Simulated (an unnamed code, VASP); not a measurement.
**One calculation of SnSe2, two programs**

```
Sn Se
1.0
     3.82515    0.00000    0.00000
    -1.91257    3.31268    0.00000
     0.00000    0.00000    6.22708
Sn Se
1 2
Direct
  0.00000 0.00000 0.00000
  0.33333 0.66667 0.25308
  0.66667 0.33333 0.74692
```

Alike in both runs: task single point; functional PBE-based global hybrid with a share of 0.35 of exact exchange; k mesh 6 × 6 × 2; no spin polarisation.

```csv
,VASP,unnamed code
version,VASP 6.6.1,unnamed code
potentials or method,"VASP PAW PBE potentials, release 64 (Sn_d, Se)",plane waves
plane-wave cutoff (eV),520,420
occupations,"gaussian, width 0.01 eV",fixed
valence electrons in the cell,26,46
```

VASP gave:

| Property | Result |
| --- | --- |
| gap on the k mesh at the Fermi level (eV) | 2.66 |
| pressure (GPa) | -1.5 |
| traceless stress, the component that is largest in VASP (GPa) | -0.12 |
| rms of the force components (eV/Å) | 0.203 |

Estimate the unnamed code's values.

gap on the k mesh at the Fermi level (eV): 2.62; pressure (GPa): -1.2; traceless stress, the component that is largest in VASP (GPa): -0.17; rms of the force components (eV/Å): 0.199.

VASP's potentials were made for PBE, not for PBE-based global hybrid. Atom by atom the forces differ by 0.004 eV/Å (rms over components). VASP's potentials hold 26 valence electrons a cell and the unnamed code's 46, so a difference there can come from the potentials and not from the codes. The unnamed code's warnings: stress exchange threshold loose, stress scf threshold loose.

The k mesh is coarse, so the values compare programs but aren't converged.

Time and hardware:

- unnamed code: 14 s of wall time on 4 threads of an Intel Xeon 6975P-C (Granite Rapids), started by `dft run input.yaml --threads 4 --pin off --max-ram 3686MiB --backend cpu --events-out ev --progress --plain --runs-dir out`.

Each run was timed once on a host shared with other jobs, which can slow it. A run may also have computed things that aren't shown. The unnamed code was a development build.
